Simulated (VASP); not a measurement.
Wanted: the native input for a VASP 6.6.1 run.

```
Task                   : relaxation of cell and atoms
Functional             : PBE
Potentials or basis    : VASP PAW PBE potentials, release 64 (Zr_sv)
Cutoff                 : 500 eV
k mesh                 : 20 × 20 × 20
Occupations            : gaussian, width 0.1 eV
Spin                   : no spin polarisation
Dipole correction      : no
Second try             : timeout
Further INCAR settings : ALGO = Normal; EDIFF = 1e-07; IBRION = 2; EDIFFG = -0.01; NSW = 100; ISIF = 3
```

The structure of Zr lies in POSCAR:

```
Zr
1.0
   -2.8067140066      2.8067140066      1.5311143010
    2.8067140066     -2.8067140066      1.5311143010
    2.8067140066      2.8067140066     -1.5311143010
Zr
2
Direct
    0.0000000000      0.0000000000      0.0000000000
    0.7500000000      0.2500000000      0.5000000000
```

One way to write it, as run:

INCAR

```
SYSTEM = Zr
ALGO = Normal ; EDIFF = 1E-7
EDIFFG = -0.01 ; ENCUT = 500
GGA = PE ; GGA_COMPAT = .False.
IBRION = 2 ; ISIF = 3
ISMEAR = 0 ; KPAR = 8
LASPH = .True. ; LCHARG = .False.
LREAL = .False. ; LWAVE = .False.
NELM = 120 ; NELMIN = 4
NSW = 100 ; PREC = Accurate
SIGMA = 0.1
```

KPOINTS

```
k-points
0
Gamma
  20 20 20
  0 0 0
```

Potentials or basis: VASP PAW PBE potentials, release 64 (Zr_sv).

Launch:

```console
$ cat potpaw_PBE.64/Zr_sv/POTCAR > POTCAR
$ mpirun -np 8 vasp_std > vasp.out
```

It gave:

* Relaxed volume: 23.58 Å³/atom
* Relaxed cell: a = 4.210 Å, b = 4.210 Å, c = 4.210 Å, α = 97.63°, β = 97.63°, γ = 137.26°
* Space group after relaxing (to 0.1 Å): I4_1/amd (No. 141)
* Energy gained by relaxing: 3.5 meV/atom
* Ionic steps: 5
* Pressure after relaxing: 0.0 GPa
* Band gap on the k mesh: zero (bands 12 and 13 overlap by 1.10 eV)

Wall time 3.4 min on 8 MPI ranks on AMD EPYC 7R13 Processor (Zen 3), on a shared host, peak memory 0.5 GiB a rank.
